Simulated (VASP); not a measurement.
# Na (P6_3/mmc) in VASP: single point with r2SCAN

Aim: the single point of Na with r2SCAN.

Program: VASP 6.6.1. These are calculated values, not measurements. Logs are shortened: lines on timing, memory, paths and dates and some standing lists are left out, and cuts for length are marked.

## (1) The cell of the first run

The structure is hexagonal, space group P6_3/mmc (No. 194). Conventional cell: a = 3.765 Å, b = 3.765 Å, c = 6.123 Å, α = 90.00°, β = 90.00°, γ = 120.00°. Na (site symmetry -6m2) has 12 Na at 3.75 to 3.77 Å within 4.9 Å.

This isn't the form of Na at room conditions, which is bcc.

## (2) Single point, r2SCAN

POSCAR reads:

```
Na
1.0
    3.7651999483      0.0000000000      0.0000000000
   -1.8825999741      3.2607588056      0.0000000000
    0.0000000000      0.0000000000      6.1231766669
Na
2
Direct
    0.3333333333      0.6666666667      0.2500000000
    0.6666666667      0.3333333333      0.7500000000
```

INCAR.step1 reads:

```
SYSTEM = Na
PREC = Accurate
ENCUT = 520
ISMEAR = 0
SIGMA = 0.1
LREAL = .False.
LASPH = .True.
NELM = 60
NBANDS = 14
GGA = PE
ALGO = Normal
EDIFF = 1E-4
LWAVE = .True.
LCHARG = .False.
```

INCAR.step2 reads:

```
SYSTEM = Na
PREC = Accurate
ENCUT = 520
EDIFF = 1E-6
ISMEAR = 0
SIGMA = 0.1
LREAL = .False.
LASPH = .True.
NELM = 60
ALGO = Normal
ISIF = 2
LWAVE = .False.
LCHARG = .True.
METAGGA = R2SCAN
LMIXTAU = .True.
LELF = .True.
LVHAR = .True.
NBANDS = 14
ISTART = 1
```

KPOINTS reads:

```
Automatic mesh
0
Gamma
  12 12 8
  0 0 0
```

Potentials or basis: VASP PAW PBE potentials, release 64 (Na_pv).

Started as:

```bash
> cat potpaw_PBE.64/Na_pv/POTCAR > POTCAR
> cp INCAR.step1 INCAR
> mpirun -np 1 vasp_std > vasp.out
> cp INCAR.step2 INCAR
> mpirun -np 1 vasp_std > vasp.out
```

OUTCAR:

```text
SYSTEM = Na
   PREC = Accurate
   ENCUT = 520
   EDIFF = 1E-6
   ISMEAR = 0
   LREAL = .False.
   LASPH = .True.
   NELM = 60
   ISIF = 2
   METAGGA = R2SCAN
   ISTART = 1

 ion  position               nearest neighbor table
   1  0.333  0.667  0.250-
   2  0.667  0.333  0.750-

  LATTYP: Found a hexagonal cell.
 ALAT       =     3.7651999483
 C/A-ratio  =     1.6262553785

  Lattice vectors:

 A1 = (   3.7651999483,   0.0000000000,   0.0000000000)
 A2 = (  -1.8825999741,   3.2607588056,   0.0000000000)
 A3 = (   0.0000000000,   0.0000000000,   6.1231766669)

Analysis of symmetry for initial positions (statically):
=====================================================================
 Subroutine PRICEL returns:
 Original cell was already a primitive cell.

 Routine SETGRP: Setting up the symmetry group for a
 hexagonal supercell.

 Subroutine GETGRP returns: Found 24 space group operations
 (whereof 12 operations were pure point group operations)
 out of a pool of 24 trial point group operations.

The static configuration has the point symmetry D_3d.
 The point group associated with its full space group is D_6h.

Analysis of symmetry for dynamics (positions and initial velocities):
=====================================================================
 Subroutine PRICEL returns:
 Original cell was already a primitive cell.

 Routine SETGRP: Setting up the symmetry group for a
 hexagonal supercell.

 Subroutine GETGRP returns: Found 24 space group operations
 (whereof 12 operations were pure point group operations)
 out of a pool of 24 trial point group operations.

The dynamic configuration has the point symmetry D_3d.
 The point group associated with its full space group is D_6h.

 Subroutine INISYM returns: Found 24 space group operations
 (whereof 12 operations are pure point group operations),
 and found     1 'primitive' translations

----------------------------------------------------------------------------------------

                                     Primitive cell

  volume of cell :      75.1767

  direct lattice vectors                    reciprocal lattice vectors
     3.765199948  0.000000000  0.000000000     0.265590145  0.153338542  0.000000000
    -1.882599974  3.260758806  0.000000000     0.000000000  0.306677083  0.000000000
     0.000000000  0.000000000  6.123176667     0.000000000  0.000000000  0.163313923

  length of vectors
     3.765199948  3.765199948  6.123176667     0.306677083  0.306677083  0.163313923

  position of ions in fractional coordinates (direct lattice)
     0.333333333  0.666666667  0.250000000
     0.666666667  0.333333333  0.750000000

  ion indices of the primitive-cell ions
   primitive index   ion index
                 1           1
                 2           2

----------------------------------------------------------------------------------------

 KPOINTS: Automatic mesh

Automatic generation of k-mesh.
 Grid dimensions read from file:
 generate k-points for:   12   12    8

 Generating k-lattice:

  Cartesian coordinates                     Fractional coordinates (reciprocal lattice)
     0.022132512  0.012778212  0.000000000     0.083333333  0.000000000  0.000000000
     0.000000000  0.025556424  0.000000000     0.000000000  0.083333333  0.000000000
     0.000000000  0.000000000  0.020414240     0.000000000  0.000000000  0.125000000

  Length of vectors
     0.025556424  0.025556424  0.020414240

  Shift w.r.t. Gamma in fractional coordinates (k-lattice)
     0.000000000  0.000000000  0.000000000

 Subroutine IBZKPT returns following result:
 ===========================================

 Found     95 irreducible k-points:

 Following reciprocal coordinates:
            Coordinates               Weight
  0.000000  0.000000  0.000000      1.000000
  0.083333  0.000000  0.000000      6.000000
  0.166667  0.000000  0.000000      6.000000
  0.250000  0.000000  0.000000      6.000000
  0.333333  0.000000  0.000000      6.000000
  0.416667  0.000000  0.000000      6.000000
[... 16 lines left out ...]
  0.250000  0.000000  0.125000     12.000000
  0.333333  0.000000  0.125000     12.000000
 [... further k-points ...]
   k-points           NKPTS =     95   k-points in BZ     NKDIM =     95   number of bands    NBANDS=     14
   number of dos      NEDOS =    301   number of ions     NIONS =      2
   total plane-waves  NPLWV =  37632
   dimension x,y,z NGX =    28 NGY =   28 NGZ =   48
   dimension x,y,z NGXF=    56 NGYF=   56 NGZF=   96
   ions per type =               2
   NGX,Y,Z   is equivalent  to a cutoff of  12.36, 12.36, 13.03 a.u.
   NGXF,Y,Z  is equivalent  to a cutoff of  24.73, 24.73, 26.06 a.u.
 SYSTEM =  Na
   PREC   = accura    normal or accurate (medium, high low for compatibility)
   ISTART =      1    job   : 0-new  1-cont  2-samecut
   ICHARG =      0    charge: 1-file 2-atom 10-const
   ISPIN  =      1    spin polarized calculation?
   LNONCOLLINEAR =      F non collinear calculations
   LSORBIT =      F    spin-orbit coupling
   LASPH  =      T    aspherical Exc in radial PAW
   ENCUT  =  520.0 eV  38.22 Ry    6.18 a.u.   7.00  7.00 11.39*2*pi/ulx,y,z
   NELM   =     60;   NELMIN=  2; NELMDL=  0     # of ELM steps
   EDIFF  = 0.1E-05   stopping-criterion for ELM
   LREAL  =      F    real-space projection
   EDIFFG = 0.1E-04   stopping-criterion for IOM
   NSW    =      0    number of steps for IOM
   IBRION =     -1    ionic relax: 0-MD 1-quasi-New 2-CG
   NFREE  =      0    steps in history (QN), initial steepest desc. (CG)
   ISIF   =      2    stress and relaxation
   ISYM   =      2    0-nonsym 1-usesym 2-fastsym
   POTIM  = 0.5000    time-step for ionic-motion
   TEBEG  =    0.0;   TEEND  =   0.0 temperature during run
   PSTRESS=    0.0 pullay stress
   NELECT =      14.0000    total number of electrons
   NUPDOWN=      -1.0000    fix difference up-down
   EMIN   =  10.00;   EMAX   =-10.00  energy-range for DOS
   EFERMI =   0.00;   METHOD = LEGACY
   ISMEAR =     0;   SIGMA  =   0.10  broadening in eV -4-tet -1-fermi 0-gaus
   EFERMI_NEDOS =   21; number of points for ismear=-14 and -15
   IALGO  =     38    algorithm
   IMIX   =      4    mixing-type and parameters
     AMIX     =   0.40;   BMIX     =  1.00
     AMIX_MAG =   1.60;   BMIX_MAG =  1.00
  volume/ion in A,a.u.               =      37.59       253.66
  Fermi-wavevector in a.u.,A,eV,Ry     =   0.934881  1.766669 11.891526  0.874003
  Thomas-Fermi vector in A             =   2.061731
   LORBIT       =      0    0 simple, 1 ext, 2 COOP (PROOUT), +10 PAW based schemes
   METAGGA = R2SCAN    functional components
   LHFCALC =     F    Hartree Fock is set to
   AEXX    =    0.0000 exact exchange contribution
   IVDW    =     0    specifies the selected vdW correction
   LEPSILON=     F    determine dielectric tensor
   LRPA    =     F    only Hartree local field effects (RPA)
 non-spin polarized calculation
 Gauss-broadening in eV      SIGMA  =   0.10
  energy-cutoff  :      520.00
  volume of cell :       75.18
 maximum number of plane-waves:      2044
 NGX is ok and might be reduce to    28
   NGX = 13   NGY = 13   NGZ = 23

 number of electron      14.0000008 magnetization

 Free energy of the ion-electron system (eV)
  ---------------------------------------------------
  ext. energy  EPLUGINS =         0.00000000
  ---------------------------------------------------
  free energy    TOTEN  =        -7.11271118 eV

  energy without entropy =       -7.10947042  energy(sigma->0) =       -7.11109080

 E-fermi :   0.2962     XC(G=0):  -6.8798

 val. band max:        0.2847209287   @ k =   0.2500   0.2500   0.3750
 cond. band min:       0.3591521818   @ k =   0.4167   0.0833   0.2500
 fundamental gap:      0.0744312531
 Fermi energy:         0.2962155446

 k-point     1 :       0.0000    0.0000    0.0000
  band No.  band energies     occupation
      1     -25.7450      2.00000
      2     -25.7152      2.00000
      3     -25.7150      2.00000
      4     -25.7107      2.00000
      5     -25.7105      2.00000
      6     -25.7102      2.00000
      7      -3.1526      2.00000
      8       0.8266      0.00000
      9       1.4901      0.00000
     10      10.8378      0.00000
     11      10.8381      0.00000
     12      11.3449      0.00000
     13      11.3449      0.00000
     14      11.3753      0.00000

 k-point     2 :       0.0833    0.0000    0.0000
  band No.  band energies     occupation
      1     -25.7442      2.00000
      2     -25.7168      2.00000
      3     -25.7157      2.00000
      4     -25.7121      2.00000
      5     -25.7110      2.00000
      6     -25.7107      2.00000
      7      -3.0441      2.00000
      8       0.9244      0.00000
      9       1.5926      0.00000
     10       9.1241      0.00000
     11      10.1256      0.00000
     12      10.5678      0.00000
     13      12.1480      0.00000
     14      12.2300      0.00000

 k-point     3 :       0.1667    0.0000    0.0000
  band No.  band energies     occupation
      1     -25.7420      2.00000
      2     -25.7214      2.00000
      3     -25.7172      2.00000
      4     -25.7167      2.00000
      5     -25.7119      2.00000
      6     -25.7115      2.00000
      7      -2.7199      2.00000
      8       1.2179      0.00000
      9       1.8943      0.00000
     10       7.1567      0.00000
     11       9.3617      0.00000
     12       9.4838      0.00000
     13      10.7026      0.00000
     14      12.0156      0.00000

 k-point     4 :       0.2500    0.0000    0.0000
  band No.  band energies     occupation
      1     -25.7388      2.00000
      2     -25.7277      2.00000
      3     -25.7231      2.00000
      4     -25.7191      2.00000
      5     -25.7134      2.00000
      6     -25.7126      2.00000
      7      -2.1840      2.00000
      8       1.7082      0.00000
      9       2.3662      0.00000
     10       5.3505      0.00000
     11       8.4201      0.00000
     12       8.7568      0.00000
     13       8.8379      0.00000
     14      10.9329      0.00000

 k-point     5 :       0.3333    0.0000    0.0000
  band No.  band energies     occupation
      1     -25.7350      2.00000
      2     -25.7342      2.00000
      3     -25.7293      2.00000
      4     -25.7210      2.00000
      5     -25.7154      2.00000
      6     -25.7138      2.00000
      7      -1.4428      2.00000
      8       2.3962      0.00000
      9       2.7755      0.00000
     10       3.9588      0.00000
     11       7.1527      0.00000
[... 276 lines left out ...]
 k-point    22 :       0.1667    0.0000    0.1250
  band No.  band energies     occupation
      1     -25.7411      2.00000
      2     -25.7210      2.00000
      3     -25.7176      2.00000
      4     -25.7170      2.00000
      5     -25.7123      2.00000
      6     -25.7117      2.00000
      7      -2.6512      2.00000
      8       0.5261      0.00115
      9       2.7004      0.00000
     10       7.2161      0.00000
     11       9.3675      0.00000
     12       9.4168      0.00000
     13      10.3961      0.00000
     14      11.7420      0.00000

 k-point    23 :       0.2500    0.0000    0.1250
  band No.  band energies     occupation
      1     -25.7384      2.00000
      2     -25.7271      2.00000
      3     -25.7238      2.00000
      4     -25.7189      2.00000
      5     -25.7137      2.00000
      6     -25.7128      2.00000
      7      -2.1160      2.00000
      8       1.0263      0.00000
      9       3.1493      0.00000
     10       5.4244      0.00000
     11       7.9616      0.00000
     12       8.8125      0.00000
     13       9.1228      0.00000
     14      11.1964      0.00000

 k-point    24 :       0.3333    0.0000    0.1250
  band No.  band energies     occupation
      1     -25.7372      2.00000
      2     -25.7316      2.00000
      3     -25.7296      2.00000
      4     -25.7207      2.00000
      5     -25.7155      2.00000
      6     -25.7140      2.00000
      7      -1.3758      2.00000
      8       1.7045      0.00000
      9       3.3075      0.00000
     10       4.2915      0.00000
     11       6.4554      0.00000
     12       8.0027      0.00000
     13       8.3784      0.00000
     14      10.1919      0.00000

 [... further k-points ...]

------------------------ aborting loop because EDIFF is reached ----------------------------------------

  FORCE on cell =-STRESS in cart. coord.  units (eV):
  Direction    XX          YY          ZZ          XY          YZ          ZX
  --------------------------------------------------------------------------------------
  -------------------------------------------------------------------------------------
  Total        0.0323147      0.0323147     -0.0011039      0.0000000      0.0000000      0.0000000
  in kB        0.6886965      0.6886965     -0.0235259      0.0000000      0.0000000      0.0000000
  external PRESSURE =       0.4512890 kB  Pullay stress =       0.0000000 kB

 VOLUME and BASIS-vectors are now :
 -----------------------------------------------------------------------------
  energy-cutoff  :      520.00
  volume of cell :       75.18
      direct lattice vectors                 reciprocal lattice vectors
     3.765199948  0.000000000  0.000000000     0.265590145  0.153338542  0.000000000
    -1.882599974  3.260758806  0.000000000     0.000000000  0.306677083  0.000000000
     0.000000000  0.000000000  6.123176667     0.000000000  0.000000000  0.163313923

 POSITION                                       TOTAL-FORCE (eV/Angst)
 -----------------------------------------------------------------------------------
     -0.00000      2.17384      1.53079        -0.000000      0.000000      0.000000
      1.88260      1.08692      4.59238         0.000000     -0.000000      0.000000
 -----------------------------------------------------------------------------------
    total drift:                               -0.000000      0.000000     -0.000000

  FREE ENERGIE OF THE ION-ELECTRON SYSTEM (eV)
  ---------------------------------------------------
  free  energy   TOTEN  =        -7.1127111838 eV

  energy  without entropy=       -7.1094704235  energy(sigma->0) =       -7.11109080
```

Wall time 3.5 min (1 thread of Intel Xeon Platinum 8488C (Sapphire Rapids), shared host); peak memory 0.23 GiB.

Results:

```yaml
Free_energy: -7.1127 eV
Pressure: 0.0 GPa
Band_gap_on_the_k_mesh: zero (bands 7 and 8 overlap by 4.51 eV)
```

Caveat: the PAW data sets were made with another functional, which shifts forces and pressure a little.

The gap in the log of VASP goes by the Fermi energy; the results here count the filled bands.